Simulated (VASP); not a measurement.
# ScAlN2 (P4/mmm) in VASP: notebook, part 2 of 2

VASP 6.6.1.

**3. Single point, r2SCAN (volume changed by +3%)**

Contents of POSCAR:

```
ScAlN2
1.0
    3.0747551436      0.0000000000      0.0000000000
    0.0000000000      3.0747551436      0.0000000000
    0.0000000000      0.0000000000      4.3617457482
Sc N Al
1 2 1
Direct
    0.0000000000      0.0000000000      0.0000000000
    0.0000000000      0.0000000000      0.5000000000
    0.5000000000      0.5000000000      0.0000000000
    0.5000000000      0.5000000000      0.5000000000
```

Contents of INCAR.step1:

```
SYSTEM = ScAlN2
PREC     = Accurate       ! precision mode
ENCUT    = 520            ! plane-wave cutoff, eV
ISMEAR   = 0              ! smearing method
SIGMA    = 0.01           ! smearing width, eV
LREAL    = .False.        ! projectors in reciprocal space
LASPH    = .True.         ! aspherical terms in the spheres
NELM     = 60             ! most SCF steps
NBANDS   = 20             ! bands
GGA      = PE             ! functional
ALGO     = Normal         ! electronic algorithm
EDIFF    = 1E-4           ! SCF threshold, eV
LWAVE    = .True.         ! write WAVECAR
LCHARG   = .False.        ! write CHGCAR
```

Contents of INCAR.step2:

```
SYSTEM = ScAlN2
PREC     = Accurate       ! precision mode
ENCUT    = 520            ! plane-wave cutoff, eV
EDIFF    = 1E-6           ! SCF threshold, eV
ISMEAR   = 0              ! smearing method
SIGMA    = 0.01           ! smearing width, eV
LREAL    = .False.        ! projectors in reciprocal space
LASPH    = .True.         ! aspherical terms in the spheres
NELM     = 60             ! most SCF steps
ALGO     = Normal         ! electronic algorithm
ISIF     = 2              ! what is computed and relaxed
LWAVE    = .False.        ! write WAVECAR
LCHARG   = .False.        ! write CHGCAR
METAGGA  = R2SCAN         ! meta-GGA
LMIXTAU  = .True.       
NBANDS   = 20             ! bands
ISTART   = 1
```

Contents of KPOINTS:

```
regular mesh
0
Gamma
  8 8 6
  0 0 0
```

Potentials or basis: VASP PAW PBE potentials, release 64 (Sc_sv, N, Al).

Run with:

```sh
> cat potpaw_PBE.64/Sc_sv/POTCAR potpaw_PBE.64/N/POTCAR potpaw_PBE.64/Al/POTCAR > POTCAR
> cp INCAR.step1 INCAR
> mpirun -np 1 vasp_std > vasp.out
> cp INCAR.step2 INCAR
> mpirun -np 1 vasp_std > vasp.out
```

OUTCAR:

```text
SYSTEM = ScAlN2
   PREC = Accurate
   ENCUT = 520
   EDIFF = 1E-6
   ISMEAR = 0
   LREAL = .False.
   LASPH = .True.
   NELM = 60
   ISIF = 2
   METAGGA = R2SCAN
   ISTART = 1

 ion  position               nearest neighbor table
   1  0.000  0.000  0.000-   3 2.17   3 2.17   3 2.17   3 2.17   2 2.18   2 2.18   4 3.08   4 3.08
                             4 3.08   4 3.08   4 3.08   4 3.08   4 3.08   4 3.08
   2  0.000  0.000  0.500-   4 2.17   4 2.17   4 2.17   4 2.17   1 2.18   1 2.18
   3  0.500  0.500  0.000-   1 2.17   1 2.17   1 2.17   1 2.17   4 2.18   4 2.18
   4  0.500  0.500  0.500-   2 2.17   2 2.17   2 2.17   2 2.17   3 2.18   3 2.18   1 3.08   1 3.08
                             1 3.08   1 3.08   1 3.08   1 3.08   1 3.08   1 3.08

  LATTYP: Found a simple tetragonal cell.
 ALAT       =     3.0747551436
 C/A-ratio  =     1.4185668596

  Lattice vectors:

 A1 = (   3.0747551436,   0.0000000000,   0.0000000000)
 A2 = (   0.0000000000,   3.0747551436,   0.0000000000)
 A3 = (   0.0000000000,   0.0000000000,   4.3617457482)

Analysis of symmetry for initial positions (statically):
=====================================================================
 Subroutine PRICEL returns:
 Original cell was already a primitive cell.

 Routine SETGRP: Setting up the symmetry group for a
 simple tetragonal supercell.

 Subroutine GETGRP returns: Found 16 space group operations
 (whereof 16 operations were pure point group operations)
 out of a pool of 16 trial point group operations.

The static configuration has the point symmetry D_4h.

Analysis of symmetry for dynamics (positions and initial velocities):
=====================================================================
 Subroutine PRICEL returns:
 Original cell was already a primitive cell.

 Routine SETGRP: Setting up the symmetry group for a
 simple tetragonal supercell.

 Subroutine GETGRP returns: Found 16 space group operations
 (whereof 16 operations were pure point group operations)
 out of a pool of 16 trial point group operations.

The dynamic configuration has the point symmetry D_4h.

 Subroutine INISYM returns: Found 16 space group operations
 (whereof 16 operations are pure point group operations),
 and found     1 'primitive' translations

----------------------------------------------------------------------------------------

                                     Primitive cell

  volume of cell :      41.2365

  direct lattice vectors                    reciprocal lattice vectors
     3.074755144  0.000000000  0.000000000     0.325229149  0.000000000  0.000000000
     0.000000000  3.074755144  0.000000000     0.000000000  0.325229149  0.000000000
     0.000000000  0.000000000  4.361745748     0.000000000  0.000000000  0.229266000

  length of vectors
     3.074755144  3.074755144  4.361745748     0.325229149  0.325229149  0.229266000

  position of ions in fractional coordinates (direct lattice)
     0.000000000  0.000000000  0.000000000
     0.000000000  0.000000000  0.500000000
     0.500000000  0.500000000  0.000000000
     0.500000000  0.500000000  0.500000000

  ion indices of the primitive-cell ions
   primitive index   ion index
                 1           1
                 2           2
                 3           3
                 4           4

----------------------------------------------------------------------------------------

 KPOINTS: regular mesh

Automatic generation of k-mesh.
 Grid dimensions read from file:
 generate k-points for:    8    8    6

 Generating k-lattice:

  Cartesian coordinates                     Fractional coordinates (reciprocal lattice)
     0.040653644  0.000000000  0.000000000     0.125000000  0.000000000  0.000000000
     0.000000000  0.040653644  0.000000000     0.000000000  0.125000000  0.000000000
     0.000000000  0.000000000  0.038211000     0.000000000  0.000000000  0.166666667

  Length of vectors
     0.040653644  0.040653644  0.038211000

  Shift w.r.t. Gamma in fractional coordinates (k-lattice)
     0.000000000  0.000000000  0.000000000

 Subroutine IBZKPT returns following result:
 ===========================================

 Found     60 irreducible k-points:

 Following reciprocal coordinates:
            Coordinates               Weight
  0.000000  0.000000  0.000000      1.000000
  0.125000  0.000000  0.000000      4.000000
  0.250000  0.000000  0.000000      4.000000
  0.375000  0.000000  0.000000      4.000000
  0.500000  0.000000  0.000000      2.000000
  0.125000  0.125000  0.000000      4.000000
[... 16 lines left out ...]
  0.375000  0.125000  0.166667     16.000000
  0.500000  0.125000  0.166667      8.000000
 [... further k-points ...]
   k-points           NKPTS =     60   k-points in BZ     NKDIM =     60   number of bands    NBANDS=     20
   number of dos      NEDOS =    301   number of ions     NIONS =      4
   total plane-waves  NPLWV =  18432
   dimension x,y,z NGX =    24 NGY =   24 NGZ =   32
   dimension x,y,z NGXF=    48 NGYF=   48 NGZF=   64
   ions per type =               1   2   1
   NGX,Y,Z   is equivalent  to a cutoff of  12.98, 12.98, 12.20 a.u.
   NGXF,Y,Z  is equivalent  to a cutoff of  25.95, 25.95, 24.39 a.u.
 SYSTEM =  ScAlN2
   PREC   = accura    normal or accurate (medium, high low for compatibility)
   ISTART =      1    job   : 0-new  1-cont  2-samecut
   ICHARG =      0    charge: 1-file 2-atom 10-const
   ISPIN  =      1    spin polarized calculation?
   LNONCOLLINEAR =      F non collinear calculations
   LSORBIT =      F    spin-orbit coupling
   LASPH  =      T    aspherical Exc in radial PAW
   ENCUT  =  520.0 eV  38.22 Ry    6.18 a.u.   5.72  5.72  8.11*2*pi/ulx,y,z
   NELM   =     60;   NELMIN=  2; NELMDL=  0     # of ELM steps
   EDIFF  = 0.1E-05   stopping-criterion for ELM
   LREAL  =      F    real-space projection
   EDIFFG = 0.1E-04   stopping-criterion for IOM
   NSW    =      0    number of steps for IOM
   IBRION =     -1    ionic relax: 0-MD 1-quasi-New 2-CG
   NFREE  =      0    steps in history (QN), initial steepest desc. (CG)
   ISIF   =      2    stress and relaxation
   ISYM   =      2    0-nonsym 1-usesym 2-fastsym
   POTIM  = 0.5000    time-step for ionic-motion
   TEBEG  =    0.0;   TEEND  =   0.0 temperature during run
   PSTRESS=    0.0 pullay stress
   NELECT =      24.0000    total number of electrons
   NUPDOWN=      -1.0000    fix difference up-down
   EMIN   =  10.00;   EMAX   =-10.00  energy-range for DOS
   EFERMI =   0.00;   METHOD = LEGACY
   ISMEAR =     0;   SIGMA  =   0.01  broadening in eV -4-tet -1-fermi 0-gaus
   EFERMI_NEDOS =   21; number of points for ismear=-14 and -15
   IALGO  =     38    algorithm
   IMIX   =      4    mixing-type and parameters
     AMIX     =   0.40;   BMIX     =  1.00
     AMIX_MAG =   1.60;   BMIX_MAG =  1.00
  volume/ion in A,a.u.               =      10.31        69.57
  Fermi-wavevector in a.u.,A,eV,Ry     =   1.366841  2.582956 25.419156  1.868255
  Thomas-Fermi vector in A             =   2.492946
   LORBIT       =      0    0 simple, 1 ext, 2 COOP (PROOUT), +10 PAW based schemes
   METAGGA = R2SCAN    functional components
   LHFCALC =     F    Hartree Fock is set to
   AEXX    =    0.0000 exact exchange contribution
   IVDW    =     0    specifies the selected vdW correction
   LEPSILON=     F    determine dielectric tensor
   LRPA    =     F    only Hartree local field effects (RPA)
 non-spin polarized calculation
 Gauss-broadening in eV      SIGMA  =   0.01
  energy-cutoff  :      520.00
  volume of cell :       41.24
 maximum number of plane-waves:      1136
 NGX is ok and might be reduce to    24
   NGX = 11   NGY = 11   NGZ = 17

 number of electron      24.0000002 magnetization

 Free energy of the ion-electron system (eV)
  ---------------------------------------------------
  ext. energy  EPLUGINS =         0.00000000
  ---------------------------------------------------
  free energy    TOTEN  =       -42.89352192 eV

  energy without entropy =      -42.89352192  energy(sigma->0) =      -42.89352192

 E-fermi :   7.0908     XC(G=0): -12.5368

 val. band max:        7.0503788219   @ k =   0.0000   0.0000   0.0000
 cond. band min:       8.2312524436   @ k =   0.0000   0.0000   0.0000
 fundamental gap:      1.1808736217
 Fermi energy:         7.0907757859

 k-point     1 :       0.0000    0.0000    0.0000
  band No.  band energies     occupation
      1     -42.6960      2.00000
      2     -20.5062      2.00000
      3     -20.2445      2.00000
      4     -20.2445      2.00000
      5      -9.2520      2.00000
      6      -6.9815      2.00000
[... 541 lines left out ...]
     19      15.9229      0.00000
     20      17.3931      0.00000

 [... further k-points ...]
[... 5 lines left out ...]
  --------------------------------------------------------------------------------------
  -------------------------------------------------------------------------------------
  Total       -1.4169640     -1.4169640     -1.4238415      0.0000000      0.0000000     -0.0000000
  in kB      -55.0538852    -55.0538852    -55.3211015      0.0000000      0.0000000     -0.0000000
  external PRESSURE =     -55.1429573 kB  Pullay stress =       0.0000000 kB

 VOLUME and BASIS-vectors are now :
 -----------------------------------------------------------------------------
  energy-cutoff  :      520.00
  volume of cell :       41.24
      direct lattice vectors                 reciprocal lattice vectors
     3.074755144  0.000000000  0.000000000     0.325229149  0.000000000  0.000000000
     0.000000000  3.074755144  0.000000000     0.000000000  0.325229149  0.000000000
     0.000000000  0.000000000  4.361745748     0.000000000  0.000000000  0.229266000

 POSITION                                       TOTAL-FORCE (eV/Angst)
 -----------------------------------------------------------------------------------
      0.00000      0.00000      0.00000         0.000000      0.000000      0.000000
      0.00000      0.00000      2.18087         0.000000      0.000000      0.000000
      1.53738      1.53738      0.00000         0.000000      0.000000      0.000000
      1.53738      1.53738      2.18087         0.000000      0.000000      0.000000
 -----------------------------------------------------------------------------------
    total drift:                                0.000000     -0.000000     -0.000000

  FREE ENERGIE OF THE ION-ELECTRON SYSTEM (eV)
  ---------------------------------------------------
  free  energy   TOTEN  =       -42.8935219173 eV

  energy  without entropy=      -42.8935219173  energy(sigma->0) =      -42.89352192
```

Run time: 50 s. Hardware: 1 thread of Intel Xeon 6975P-C (Granite Rapids), shared host; peak memory 0.19 GiB.

Results:

| Property | Result |
| --- | --- |
| Free energy | -42.8935 eV |
| Pressure | -5.5 GPa |
| Band gap on the k mesh | 1.18 eV, direct |

Levels at points of the mesh, in eV from the valence-band top:
```
           k point  band 10  band 11  band 12  band 13  band 14  band 15
(0.00, 0.00, 0.00)    -0.05     0.00     0.00     1.18     2.78     4.34
(0.50, 0.00, 0.00)    -2.88    -1.69    -1.27     4.89     5.15     5.65
(0.50, 0.50, 0.00)    -1.28    -1.28    -0.82     1.74     1.74     2.65
(0.00, 0.00, 0.50)    -2.20    -0.49    -0.49     1.44     4.99     5.68
(0.50, 0.00, 0.50)    -2.84    -1.61    -1.46     5.34     5.62     5.87
(0.50, 0.50, 0.50)    -2.85    -2.27    -2.27     4.38     4.38     6.14
```

Caveat: the PAW data sets were made with another functional, which shifts forces and pressure a little. A k mesh can miss the band edges.

**4. Single point, r2SCAN (volume changed by +6%)**

Contents of POSCAR:

```
ScAlN2
1.0
    3.1043219107      0.0000000000      0.0000000000
    0.0000000000      3.1043219107      0.0000000000
    0.0000000000      0.0000000000      4.4036881841
Sc N Al
1 2 1
Direct
    0.0000000000      0.0000000000      0.0000000000
    0.0000000000      0.0000000000      0.5000000000
    0.5000000000      0.5000000000      0.0000000000
    0.5000000000      0.5000000000      0.5000000000
```

Contents of INCAR.step1:

```
PREC     = Accurate       # precision mode
ENCUT    = 520            # plane-wave cutoff, eV
ISMEAR   = 0              # smearing method
SIGMA    = 0.01           # smearing width, eV
LREAL    = False          # projectors in reciprocal space
LASPH    = True           # aspherical terms in the spheres
NELM     = 60             # most SCF steps
NBANDS   = 20             # bands
GGA      = PE             # functional
ALGO     = Normal         # electronic algorithm
EDIFF    = 1E-4           # SCF threshold, eV
LWAVE    = True           # write WAVECAR
LCHARG   = False          # write CHGCAR
```

Contents of INCAR.step2:

```
PREC     = Accurate       # precision mode
ENCUT    = 520            # plane-wave cutoff, eV
EDIFF    = 1E-6           # SCF threshold, eV
ISMEAR   = 0              # smearing method
SIGMA    = 0.01           # smearing width, eV
LREAL    = False          # projectors in reciprocal space
LASPH    = True           # aspherical terms in the spheres
NELM     = 60             # most SCF steps
ALGO     = Normal         # electronic algorithm
ISIF     = 2              # what is computed and relaxed
LWAVE    = False          # write WAVECAR
LCHARG   = True           # write CHGCAR
METAGGA  = R2SCAN         # meta-GGA
LMIXTAU  = True         
LELF     = True           # ELF
LVHAR    = True         
NBANDS   = 20             # bands
ISTART   = 1
```

Contents of KPOINTS:

```
regular mesh
0
Gamma
  8 8 6
```

Run with:

```sh
> cat potpaw_PBE.64/Sc_sv/POTCAR potpaw_PBE.64/N/POTCAR potpaw_PBE.64/Al/POTCAR > POTCAR
> cp INCAR.step1 INCAR
> mpirun -np 1 vasp_std > vasp.out
> cp INCAR.step2 INCAR
> mpirun -np 1 vasp_std > vasp.out
```

Wall time 58 s (1 thread of Intel Xeon 6975P-C (Granite Rapids), shared host); peak memory 0.2 GiB.

It converged, with:

```yaml
Free_energy: -42.8323 eV
Pressure: -11.2 GPa
Band_gap_on_the_k_mesh: 1.23 eV, direct
```

Levels at points of the mesh, in eV from the valence-band top:
```tsv
k point	band 8	band 9	band 10	band 11	band 12	band 13	band 14	band 15	band 16	band 17
(0.00, 0.00, 0.00)	-2.08	-2.08	-0.04	0.00	0.00	1.23	2.50	4.26	4.26	4.85
(0.50, 0.00, 0.00)	-4.35	-4.31	-2.77	-1.67	-1.21	4.79	5.03	5.50	6.55	6.98
(0.50, 0.50, 0.00)	-5.41	-2.91	-1.28	-1.28	-0.83	1.78	1.78	2.45	5.86	6.43
(0.00, 0.00, 0.50)	-3.90	-2.12	-2.12	-0.49	-0.49	1.47	4.88	5.46	5.53	5.53
(0.50, 0.00, 0.50)	-4.84	-2.83	-2.73	-1.54	-1.39	5.20	5.47	5.72	5.75	6.03
(0.50, 0.50, 0.50)	-5.44	-4.01	-2.77	-2.26	-2.26	4.30	4.30	5.90	6.44	6.78
```

Caveat: the PAW data sets were made with another functional, which shifts forces and pressure a little. A k mesh can miss the band edges.

**5. Summary**

| cell | gap on the mesh (eV) | pressure (GPa) |
| --- | --- | --- |
| a = 3.045, b = 3.045, c = 4.319 Å, 4 atoms | 1.13 | 1.1 |
| a = 3.075, b = 3.075, c = 4.362 Å, 4 atoms | 1.18 | -5.5 |
| a = 3.104, b = 3.104, c = 4.404 Å, 4 atoms | 1.23 | -11.2 |

Alike in all rows: task single point; level r2SCAN; potentials or basis VASP PAW PBE potentials, release 64 (Sc_sv, N, Al); no spin polarisation; k mesh 8 × 8 × 6; cutoff (eV) 520; smearing gaussian 0.01 eV.

Caveats: the PAW data sets were made with another functional, which shifts forces and pressure a little.

Total energies depend on the potentials used, so only differences within one code and one set of settings carry meaning.
